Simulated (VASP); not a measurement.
Here is a VASP 6.6.1 calculation.

The input INCAR:

```
SYSTEM = Zn2CdSe3
PREC = Accurate ; ENCUT = 500
EDIFF = 1E-7 ; ISMEAR = 0
SIGMA = 0.15 ; LREAL = .FALSE.
LASPH = .TRUE. ; NELM = 120
ALGO = Normal ; ISIF = 3
LWAVE = .FALSE. ; LCHARG = .FALSE.
GGA = PE ; IBRION = 2
NSW = 36 ; EDIFFG = -0.08
GGA_COMPAT = .FALSE. ; NELMIN = 4
```

KPOINTS

```
Automatic mesh
0
G
  3 3 3
  0 0 0
```

POSCAR

```
Zn2CdSe3
1.0
    3.2634462700      1.8841515800      3.5930254500
   -3.2634462700      1.8841515800      3.5930254500
    0.0000000000     -3.7683031600      3.5930254500
Zn Cd Se
2 1 3
Direct
    0.2959013600      0.2959013600      0.2959013600
    0.7040986400      0.7040986400      0.7040986400
    0.5000000000      0.5000000000      0.5000000000
    0.0000000000      0.0000000000      0.5000000000
    0.5000000000      0.0000000000      0.0000000000
    0.0000000000      0.5000000000      0.0000000000
```

Potentials or basis: VASP PAW PBE potentials, release 64 (Zn, Cd, Se).

Command:

```console
$ cat potpaw_PBE.64/Zn/POTCAR potpaw_PBE.64/Cd/POTCAR potpaw_PBE.64/Se/POTCAR > POTCAR
$ mpirun -np 1 vasp_std > vasp.out
```

**Question.** What does it give for the relaxed volume?

**Answer.** 25.40 Å³/atom.

**Question.** What does it give for the relaxed cell?

**Answer.** a = 5.728 Å, b = 5.728 Å, c = 5.728 Å, α = 66.84°, β = 66.84°, γ = 66.84°.

**Question.** What does it give for the space group after relaxing (to 0.1 Å)?

**Answer.** R-3m (No. 166).

The path:
```csv
step,energy change (eV),largest force (eV/Å),pressure (GPa),volume (Å³)
1,0.0000,2.6356,14.44,132.56
2,-1.7476,0.3486,-2.04,173.33
3,-1.8260,0.3245,0.19,161.31
4,-1.8292,0.3542,-0.39,163.93
5,-1.8297,0.3482,-0.26,163.27
6,-1.8566,0.3619,-0.25,162.35
7,-1.9277,0.3778,-0.18,159.49
8,-1.9925,0.3598,0.39,153.38
9,-2.0106,0.0003,-0.40,154.56
10,-2.0108,0.0342,-0.33,154.44
11,-2.0130,0.0277,0.21,152.37
```

Caveat: the k points lie up to 0.41 Å⁻¹ apart in the final cell, too coarse for converged energies and pressures of a metal.

Run time: the PBE cell relaxation behind this (6 atoms in its input) took 5.5 min on one MPI rank of Intel Xeon (Emerald Rapids). The host was shared with other jobs, which can slow a run.
